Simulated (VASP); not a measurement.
# ZnGa3 (Pm-3m) in VASP: further runs

The runs below take ZnGa3 through single point, with LDA.

Everything below comes from runs of VASP 6.6.1. Logs are shortened: lines on timing, memory, paths and dates and some standing lists are left out, and cuts for length are marked.

## (1) The cell of the first run

Symmetry: Pm-3m, No. 221, cubic system. Conventional cell: a = 4.071 Å, b = 4.071 Å, c = 4.071 Å, α = 90.00°, β = 90.00°, γ = 90.00°. Zn (site symmetry m-3m) has 12 Ga at 2.88 Å within 3.8 Å. Within 3.8 Å of Ga (site symmetry 4/mmm) lie 4 Zn at 2.88 Å and 8 Ga at 2.88 Å.

## (2) Single point, LDA

The input, INCAR:

```
SYSTEM = ZnGa3
PREC = Accurate
ENCUT = 500
EDIFF = 1E-6
ISMEAR = -1
SIGMA = 0.1
LREAL = .False.
LASPH = .True.
NELM = 120
ALGO = Normal
ISIF = 2
LWAVE = .False.
LCHARG = .False.
NBANDS = 34
GGA_COMPAT = .False.
```

The input, KPOINTS:

```
Automatic mesh
0
Gamma
  3 3 3
  0 0 0
```

The input, POSCAR:

```
ZnGa3
1.0
    4.0708620000      0.0000000000      0.0000000000
    0.0000000000      4.0708620000      0.0000000000
    0.0000000000      0.0000000000      4.0708620000
Zn Ga
1 3
Direct
    0.0000000000      0.0000000000      0.0000000000
    0.0000000000      0.5000000000      0.5000000000
    0.5000000000      0.0000000000      0.5000000000
    0.5000000000      0.5000000000      0.0000000000
```

Potentials or basis: VASP PAW LDA potentials, release 64 (Zn, Ga_d).

On the command line:

```sh
> cat potpaw_LDA.64/Zn/POTCAR potpaw_LDA.64/Ga_d/POTCAR > POTCAR
> mpirun -np 1 vasp_std > vasp.out
```

OUTCAR:

```text
SYSTEM = ZnGa3
   PREC = Accurate
   ENCUT = 500
   EDIFF = 1E-6
   ISMEAR = -1
   LREAL = .False.
   LASPH = .True.
   NELM = 120
   ISIF = 2

 ion  position               nearest neighbor table
   1  0.000  0.000  0.000-   2 2.88   3 2.88   4 2.88   2 2.88   3 2.88   2 2.88   4 2.88   2 2.88
                             3 2.88   4 2.88   3 2.88   4 2.88
   2  0.000  0.500  0.500-   1 2.88   3 2.88   4 2.88   1 2.88   4 2.88   1 2.88   3 2.88   1 2.88
                             3 2.88   4 2.88   4 2.88   3 2.88
   3  0.500  0.000  0.500-   1 2.88   2 2.88   4 2.88   1 2.88   4 2.88   2 2.88   4 2.88   4 2.88
                             1 2.88   2 2.88   1 2.88   2 2.88
   4  0.500  0.500  0.000-   1 2.88   2 2.88   3 2.88   2 2.88   3 2.88   1 2.88   3 2.88   3 2.88
                             1 2.88   2 2.88   2 2.88   1 2.88

  LATTYP: Found a simple cubic cell.
 ALAT       =     4.0708620000

  Lattice vectors:

 A1 = (   4.0708620000,   0.0000000000,   0.0000000000)
 A2 = (   0.0000000000,   4.0708620000,   0.0000000000)
 A3 = (   0.0000000000,   0.0000000000,   4.0708620000)

Analysis of symmetry for initial positions (statically):
=====================================================================
 Subroutine PRICEL returns:
 Original cell was already a primitive cell.

 Routine SETGRP: Setting up the symmetry group for a
 simple cubic supercell.

 Subroutine GETGRP returns: Found 48 space group operations
 (whereof 48 operations were pure point group operations)
 out of a pool of 48 trial point group operations.

The static configuration has the point symmetry O_h .

Analysis of symmetry for dynamics (positions and initial velocities):
=====================================================================
 Subroutine PRICEL returns:
 Original cell was already a primitive cell.

 Routine SETGRP: Setting up the symmetry group for a
 simple cubic supercell.

 Subroutine GETGRP returns: Found 48 space group operations
 (whereof 48 operations were pure point group operations)
 out of a pool of 48 trial point group operations.

The dynamic configuration has the point symmetry O_h .

 Subroutine INISYM returns: Found 48 space group operations
 (whereof 48 operations are pure point group operations),
 and found     1 'primitive' translations

----------------------------------------------------------------------------------------

                                     Primitive cell

  volume of cell :      67.4620

  direct lattice vectors                    reciprocal lattice vectors
     4.070862000  0.000000000  0.000000000     0.245648219  0.000000000  0.000000000
     0.000000000  4.070862000  0.000000000     0.000000000  0.245648219  0.000000000
     0.000000000  0.000000000  4.070862000     0.000000000  0.000000000  0.245648219

  length of vectors
     4.070862000  4.070862000  4.070862000     0.245648219  0.245648219  0.245648219

  position of ions in fractional coordinates (direct lattice)
     0.000000000  0.000000000  0.000000000
     0.000000000  0.500000000  0.500000000
     0.500000000  0.000000000  0.500000000
     0.500000000  0.500000000  0.000000000

  ion indices of the primitive-cell ions
   primitive index   ion index
                 1           1
                 2           2
                 3           3
                 4           4

----------------------------------------------------------------------------------------

 KPOINTS: Automatic mesh

Automatic generation of k-mesh.
 Grid dimensions read from file:
 generate k-points for:    3    3    3

 Generating k-lattice:

  Cartesian coordinates                     Fractional coordinates (reciprocal lattice)
     0.081882740  0.000000000  0.000000000     0.333333333  0.000000000  0.000000000
     0.000000000  0.081882740  0.000000000     0.000000000  0.333333333  0.000000000
     0.000000000  0.000000000  0.081882740     0.000000000  0.000000000  0.333333333

  Length of vectors
     0.081882740  0.081882740  0.081882740

  Shift w.r.t. Gamma in fractional coordinates (k-lattice)
     0.000000000  0.000000000  0.000000000

 Subroutine IBZKPT returns following result:
 ===========================================

 Found      4 irreducible k-points:

 Following reciprocal coordinates:
            Coordinates               Weight
  0.000000  0.000000  0.000000      1.000000
  0.333333  0.000000  0.000000      6.000000
  0.333333  0.333333  0.000000     12.000000
  0.333333  0.333333  0.333333      8.000000
   k-points           NKPTS =      4   k-points in BZ     NKDIM =      4   number of bands    NBANDS=     34
   number of dos      NEDOS =    301   number of ions     NIONS =      4
   total plane-waves  NPLWV =  27000
   dimension x,y,z NGX =    30 NGY =   30 NGZ =   30
   dimension x,y,z NGXF=    60 NGYF=   60 NGZF=   60
   ions per type =               1   3
   NGX,Y,Z   is equivalent  to a cutoff of  12.25, 12.25, 12.25 a.u.
   NGXF,Y,Z  is equivalent  to a cutoff of  24.50, 24.50, 24.50 a.u.
 SYSTEM =  ZnGa3
   PREC   = accura    normal or accurate (medium, high low for compatibility)
   ISTART =      0    job   : 0-new  1-cont  2-samecut
   ICHARG =      2    charge: 1-file 2-atom 10-const
   ISPIN  =      1    spin polarized calculation?
   LNONCOLLINEAR =      F non collinear calculations
   LSORBIT =      F    spin-orbit coupling
   LASPH  =      T    aspherical Exc in radial PAW
   ENCUT  =  500.0 eV  36.75 Ry    6.06 a.u.   7.42  7.42  7.42*2*pi/ulx,y,z
   NELM   =    120;   NELMIN=  2; NELMDL= -5     # of ELM steps
   EDIFF  = 0.1E-05   stopping-criterion for ELM
   LREAL  =      F    real-space projection
   EDIFFG = 0.1E-04   stopping-criterion for IOM
   NSW    =      0    number of steps for IOM
   IBRION =     -1    ionic relax: 0-MD 1-quasi-New 2-CG
   NFREE  =      0    steps in history (QN), initial steepest desc. (CG)
   ISIF   =      2    stress and relaxation
   ISYM   =      2    0-nonsym 1-usesym 2-fastsym
   POTIM  = 0.5000    time-step for ionic-motion
   TEBEG  =    0.0;   TEEND  =   0.0 temperature during run
   PSTRESS=    0.0 pullay stress
   NELECT =      51.0000    total number of electrons
   NUPDOWN=      -1.0000    fix difference up-down
   EMIN   =  10.00;   EMAX   =-10.00  energy-range for DOS
   EFERMI =   0.00;   METHOD = LEGACY
   ISMEAR =    -1;   SIGMA  =   0.10  broadening in eV -4-tet -1-fermi 0-gaus
   EFERMI_NEDOS =   21; number of points for ismear=-14 and -15
   IALGO  =     38    algorithm
   IMIX   =      4    mixing-type and parameters
     AMIX     =   0.40;   BMIX     =  1.00
     AMIX_MAG =   1.60;   BMIX_MAG =  1.00
  volume/ion in A,a.u.               =      16.87       113.81
  Fermi-wavevector in a.u.,A,eV,Ry     =   1.491346  2.818236 30.260906  2.224114
  Thomas-Fermi vector in A             =   2.604013
   LORBIT       =      0    0 simple, 1 ext, 2 COOP (PROOUT), +10 PAW based schemes
   GGA     = CA    functional components
   LHFCALC =     F    Hartree Fock is set to
   AEXX    =    0.0000 exact exchange contribution
   IVDW    =     0    specifies the selected vdW correction
   LEPSILON=     F    determine dielectric tensor
   LRPA    =     F    only Hartree local field effects (RPA)
 non-spin polarized calculation
  energy-cutoff  :      500.00
  volume of cell :       67.46
 maximum number of plane-waves:      1743
 NGX is ok and might be reduce to    30

 number of electron      51.0000083 magnetization

 Free energy of the ion-electron system (eV)
  ---------------------------------------------------
  ext. energy  EPLUGINS =         0.00000000
  ---------------------------------------------------
  free energy    TOTEN  =       -12.30995849 eV

  energy without entropy =      -12.21803149  energy(sigma->0) =      -12.26399499

 E-fermi :   5.2354     XC(G=0): -11.7726

 val. band max:        5.2269181604   @ k =   0.3333   0.0000   0.0000
 cond. band min:       5.2891279890   @ k =   0.3333   0.3333   0.0000
 fundamental gap:      0.0622098286
 Fermi energy:         5.2354244834

 k-point     1 :       0.0000    0.0000    0.0000
  band No.  band energies     occupation
      1      -9.8843      2.00000
      2      -9.8629      2.00000
      3      -9.8629      2.00000
      4      -9.8629      2.00000
      5      -9.7473      2.00000
      6      -9.7473      2.00000
[... 26 lines left out ...]
     33      11.6075      0.00000
     34      14.8508      0.00000

 k-point     2 :       0.3333    0.0000    0.0000
  band No.  band energies     occupation
      1      -9.8422      2.00000
      2      -9.8033      2.00000
      3      -9.7660      2.00000
      4      -9.7660      2.00000
      5      -9.7257      2.00000
      6      -9.6752      2.00000
[... 26 lines left out ...]
     33      12.3502      0.00000
     34      15.6426      0.00000

 k-point     3 :       0.3333    0.3333    0.0000
  band No.  band energies     occupation
      1      -9.7778      2.00000
      2      -9.7774      2.00000
      3      -9.7196      2.00000
      4      -9.7082      2.00000
      5      -9.7043      2.00000
      6      -9.6709      2.00000
[... 26 lines left out ...]
     33      11.8679      0.00000
     34      12.3962      0.00000

 k-point     4 :       0.3333    0.3333    0.3333
  band No.  band energies     occupation
      1      -9.8042      2.00000
      2      -9.7499      2.00000
      3      -9.7491      2.00000
      4      -9.7491      2.00000
      5      -9.6933      2.00000
      6      -9.6933      2.00000
[... 26 lines left out ...]
     33      14.6126      0.00000
     34      14.6126      0.00000

------------------------ aborting loop because EDIFF is reached ----------------------------------------

  FORCE on cell =-STRESS in cart. coord.  units (eV):
  Direction    XX          YY          ZZ          XY          YZ          ZX
  --------------------------------------------------------------------------------------
  -------------------------------------------------------------------------------------
  Total       -0.6090082     -0.6090082     -0.6090082      0.0000000     -0.0000000     -0.0000000
  in kB      -14.4635398    -14.4635398    -14.4635398      0.0000000     -0.0000000     -0.0000000
  external PRESSURE =     -14.4635398 kB  Pullay stress =       0.0000000 kB

 VOLUME and BASIS-vectors are now :
 -----------------------------------------------------------------------------
  energy-cutoff  :      500.00
  volume of cell :       67.46
      direct lattice vectors                 reciprocal lattice vectors
     4.070862000  0.000000000  0.000000000     0.245648219  0.000000000  0.000000000
     0.000000000  4.070862000  0.000000000     0.000000000  0.245648219  0.000000000
     0.000000000  0.000000000  4.070862000     0.000000000  0.000000000  0.245648219

 POSITION                                       TOTAL-FORCE (eV/Angst)
 -----------------------------------------------------------------------------------
      0.00000      0.00000      0.00000         0.000000      0.000000      0.000000
      0.00000      2.03543      2.03543         0.000000      0.000000      0.000000
      2.03543      0.00000      2.03543         0.000000      0.000000      0.000000
      2.03543      2.03543      0.00000         0.000000      0.000000      0.000000
 -----------------------------------------------------------------------------------
    total drift:                                0.000000      0.000000     -0.000000

  FREE ENERGIE OF THE ION-ELECTRON SYSTEM (eV)
  ---------------------------------------------------
  free  energy   TOTEN  =       -12.3099584878 eV

  energy  without entropy=      -12.2180314890  energy(sigma->0) =      -12.26399499
```

Run time: 10 s. Hardware: 1 thread of Intel Xeon 8481C, shared host; peak memory 0.15 GiB.

Results:

- Free energy: -12.3100 eV
- Pressure: -1.4 GPa
- Band gap on the k mesh: zero (an odd number of electrons rules out a gap without spin polarisation)

Caveat: the k points lie up to 0.51 Å⁻¹ apart, too coarse for converged energies and pressures of a metal.

## (3) Single point, LDA

The input, INCAR:

```
  PREC = Accurate
  ENCUT = 500
  EDIFF = 1E-6
  ISMEAR = -1
  SIGMA = 0.1
  LREAL = F
  LASPH = T
  NELM = 120
  ALGO = Normal
  ISIF = 2
  LWAVE = F
  LCHARG = F
  GGA = CA
  NBANDS = 34
  GGA_COMPAT = F
```

The input, KPOINTS:

```
Automatic mesh
0
Gamma
  6 6 6
```

POSCAR is that of step 2.

Potentials or basis: VASP PAW LDA potentials, release 64 (Zn, Ga_d).

On the command line:

```sh
> cat potpaw_LDA.64/Zn/POTCAR potpaw_LDA.64/Ga_d/POTCAR > POTCAR
> mpirun -np 1 vasp_std > vasp.out
```

OUTCAR:

```text
PREC = Accurate
   ENCUT = 500
   EDIFF = 1E-6
   ISMEAR = -1
   LREAL = F
   LASPH = T
   NELM = 120
   ISIF = 2
   GGA = CA

 ion  position               nearest neighbor table
   1  0.000  0.000  0.000-   2 2.88   3 2.88   4 2.88   2 2.88   3 2.88   2 2.88   4 2.88   2 2.88
                             3 2.88   4 2.88   3 2.88   4 2.88
   2  0.000  0.500  0.500-   1 2.88   3 2.88   4 2.88   1 2.88   4 2.88   1 2.88   3 2.88   1 2.88
                             3 2.88   4 2.88   4 2.88   3 2.88
   3  0.500  0.000  0.500-   1 2.88   2 2.88   4 2.88   1 2.88   4 2.88   2 2.88   4 2.88   4 2.88
                             1 2.88   2 2.88   1 2.88   2 2.88
   4  0.500  0.500  0.000-   1 2.88   2 2.88   3 2.88   2 2.88   3 2.88   1 2.88   3 2.88   3 2.88
                             1 2.88   2 2.88   2 2.88   1 2.88

  LATTYP: Found a simple cubic cell.
 ALAT       =     4.0708620000

  Lattice vectors:

 A1 = (   4.0708620000,   0.0000000000,   0.0000000000)
 A2 = (   0.0000000000,   4.0708620000,   0.0000000000)
 A3 = (   0.0000000000,   0.0000000000,   4.0708620000)

Analysis of symmetry for initial positions (statically):
=====================================================================
[... 173 lines left out ...]
 val. band max:        5.3731671922   @ k =   0.5000   0.3333   0.3333
 cond. band min:       5.6099327545   @ k =   0.5000   0.1667   0.0000
 fundamental gap:      0.2367655623
 Fermi energy:         5.3790324931

 k-point     1 :       0.0000    0.0000    0.0000
  band No.  band energies     occupation
      1      -9.9033      2.00000
      2      -9.8817      2.00000
      3      -9.8817      2.00000
      4      -9.8817      2.00000
      5      -9.7632      2.00000
      6      -9.7632      2.00000
[... 729 lines left out ...]
     33      16.2658      0.00000
     34      17.8707      0.00000

------------------------ aborting loop because EDIFF is reached ----------------------------------------

  FORCE on cell =-STRESS in cart. coord.  units (eV):
  Direction    XX          YY          ZZ          XY          YZ          ZX
  --------------------------------------------------------------------------------------
  -------------------------------------------------------------------------------------
  Total       -0.8921516     -0.8921516     -0.8921516      0.0000000     -0.0000000      0.0000000
  in kB      -21.1880078    -21.1880078    -21.1880078      0.0000000     -0.0000000      0.0000000
  external PRESSURE =     -21.1880078 kB  Pullay stress =       0.0000000 kB

 VOLUME and BASIS-vectors are now :
 -----------------------------------------------------------------------------
  energy-cutoff  :      500.00
  volume of cell :       67.46
      direct lattice vectors                 reciprocal lattice vectors
     4.070862000  0.000000000  0.000000000     0.245648219  0.000000000  0.000000000
     0.000000000  4.070862000  0.000000000     0.000000000  0.245648219  0.000000000
     0.000000000  0.000000000  4.070862000     0.000000000  0.000000000  0.245648219

 POSITION                                       TOTAL-FORCE (eV/Angst)
 -----------------------------------------------------------------------------------
      0.00000      0.00000      0.00000         0.000000      0.000000      0.000000
      0.00000      2.03543      2.03543         0.000000      0.000000      0.000000
      2.03543      0.00000      2.03543         0.000000      0.000000      0.000000
      2.03543      2.03543      0.00000         0.000000      0.000000      0.000000
 -----------------------------------------------------------------------------------
    total drift:                                0.000000      0.000000     -0.000000

  FREE ENERGIE OF THE ION-ELECTRON SYSTEM (eV)
  ---------------------------------------------------
  free  energy   TOTEN  =       -12.4347322327 eV

  energy  without entropy=      -12.3865090065  energy(sigma->0) =      -12.41062062
```

OSZICAR:

```text
N       E                     dE             d eps       ncg     rms          rms(c)
DAV:   1     0.346189861359E+03    0.34619E+03   -0.23869E+04  1424   0.277E+03
DAV:   2     0.311890153194E+02   -0.31500E+03   -0.30493E+03  1384   0.523E+02
DAV:   3    -0.114491266137E+02   -0.42638E+02   -0.42065E+02  1530   0.155E+02
DAV:   4    -0.127420208017E+02   -0.12929E+01   -0.12870E+01  1598   0.300E+01
DAV:   5    -0.127633103972E+02   -0.21290E-01   -0.21285E-01  1660   0.394E+00    0.321E+00
DAV:   6    -0.124761684453E+02    0.28714E+00   -0.10643E+00  1594   0.175E+01    0.264E+00
DAV:   7    -0.124466463074E+02    0.29522E-01   -0.14159E-01  1578   0.418E+00    0.111E+00
DAV:   8    -0.124353794369E+02    0.11267E-01   -0.20895E-02  1870   0.106E+00    0.202E-01
DAV:   9    -0.124347297403E+02    0.64970E-03   -0.20894E-03  1602   0.534E-01    0.458E-02
DAV:  10    -0.124347335131E+02   -0.37728E-05   -0.31622E-04  1630   0.149E-01    0.345E-02
DAV:  11    -0.124347326247E+02    0.88834E-06   -0.31301E-05  1752   0.517E-02    0.599E-03
DAV:  12    -0.124347329156E+02   -0.29090E-06   -0.13756E-05  1498   0.496E-02    0.522E-03
DAV:  13    -0.124347322327E+02    0.68295E-06   -0.32831E-06  1168   0.276E-02
   1 F= -.12434732E+02 E0= -.12410621E+02  d E =-.482232E-01
```

stdout:

```text
POSCAR found type information on POSCAR ZnGa
 POSCAR found :  2 types and       4 ions
 scaLAPACK will be used
 LDA part: xc-table for (Slater(with rela. corr.)+CA(PZ))
 , standard interpolation
 POSCAR, INCAR and KPOINTS ok, starting setup
 FFT: planning ... GRIDC
 FFT: planning ... GRID_SOFT
 FFT: planning ... GRID
 WAVECAR not read
 entering main loop
```

Wall time 48 s (1 thread of Intel Xeon 8481C, shared host); peak memory 0.17 GiB.

Results:

| Item | Value |
| --- | --- |
| Free energy | -12.4347 eV |
| Pressure | -2.1 GPa |
| Band gap on the k mesh | zero (an odd number of electrons rules out a gap without spin polarisation) |

The gap in the log of VASP goes by the Fermi energy; the results here count the filled bands.